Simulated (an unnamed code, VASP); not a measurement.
**InAs in VASP and in the unnamed code**

```
In As
1.0
     0.01820    3.05592    3.03313
     3.05592    0.01820    3.03313
     3.07412    3.07412    0.00000
In As
1 1
Direct
  0.00099 0.00099 0.99901
  0.24901 0.24901 0.25099
```

Change from the starting cell: strained cell.

Alike in both runs: functional PBEsol; k mesh 10 × 10 × 10; occupations gaussian, width 0.1 eV; no spin polarisation.

The unnamed code relaxed the structure, and its values are those at the end. VASP's run is a single point on that final structure, the one shown.

|  | VASP | unnamed code |
| --- | --- | --- |
| version | VASP 6.6.1 | unnamed code |
| potentials or method | VASP PAW PBE potentials, release 64 (In_d, As) | scalar-relativistic, plane waves, PAW |
| plane-wave cutoff (eV) | 500 | 600 |
| valence electrons in the cell | 18 | 28 |

```tsv
	VASP	unnamed code	unnamed code less VASP
gap on the k mesh at the Fermi level (eV)	none	none	-
pressure (GPa)	-0.2	-0.3	-0.09
```

VASP's potentials were made for PBE, not for PBEsol. A gap of «none» marks a metal or a gap that the smearing closes. VASP's potentials hold 18 valence electrons a cell and the unnamed code's 28, so a difference there can come from the potentials and not from the codes. The unnamed code's warnings: stress scf threshold loose.

Cost of the runs:

|  | VASP | unnamed code |
| --- | --- | --- |
| wall time | not given | 8.6 s |
| run on | 1 core | 4 threads |
| processor | Intel Xeon 8259CL | Intel Xeon Platinum 8488C (Sapphire Rapids) |
| launch command | `mpirun -np 1 vasp_std > vasp.out` | `dft run input.yaml --threads 4 --pin off --max-ram 8192MiB --backend cpu --events-out ev --progress --plain --runs-dir out` |

Each time is that of a single run on a shared host, so it is rough. The unnamed code's time covers its whole relaxation, of 2 steps. The unnamed code was a development build.
